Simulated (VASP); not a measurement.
Runs of VASP 6.6.1 on Ge. The structure is that of space group Imma (No. 74), or close to it. The cells are those of the table. 

| cell | gap on the mesh (eV) | pressure (GPa) | largest force (eV/Å) |
| --- | --- | --- | --- |
| a = 4.137, b = 4.137, c = 3.911 Å, angles 61.8, 61.8, 61.6°, 2 atoms | none | -1.0 | 0.52 |
| a = 4.116, b = 4.116, c = 3.951 Å, angles 61.3°, 2 atoms | none | -0.8 | 0.41 |
| a = 3.994, b = 3.994, c = 3.951 Å, angles 60.4, 60.4, 63.4°, 2 atoms | none | (a) | 0.54 |
| a = 4.015, b = 4.015, c = 3.911 Å, angles 60.9, 60.9, 63.7°, 2 atoms | none | 2.6 | 0.69 |

Alike in all rows: task single point; level PBE; potentials or basis VASP PAW PBE potentials, release 64 (Ge_d); no spin polarisation; k mesh 14 × 14 × 14; cutoff (eV) 520; smearing gaussian 0.15 eV.

Estimate the missing entries.

(a) 3.0.

Caveats: semilocal functionals underestimate gaps, and a narrow one can read as zero; the cell stands under pressure (at least some runs).

A k mesh can miss the band edges, and the runs leave out spin-orbit coupling on Ge.

A gap of «none» marks levels without a gap at the run's occupations.

Timing: 4 timed runs behind this (PBE single point; inputs of 2 atoms) took 3.1 to 3.5 min of wall time each, on one MPI rank of Intel Xeon Platinum 8488C (Sapphire Rapids) or Intel Xeon Platinum 8559C (Emerald Rapids). Launch command: `mpirun -np 1 vasp_std > vasp.out`. The hosts were shared with other jobs.
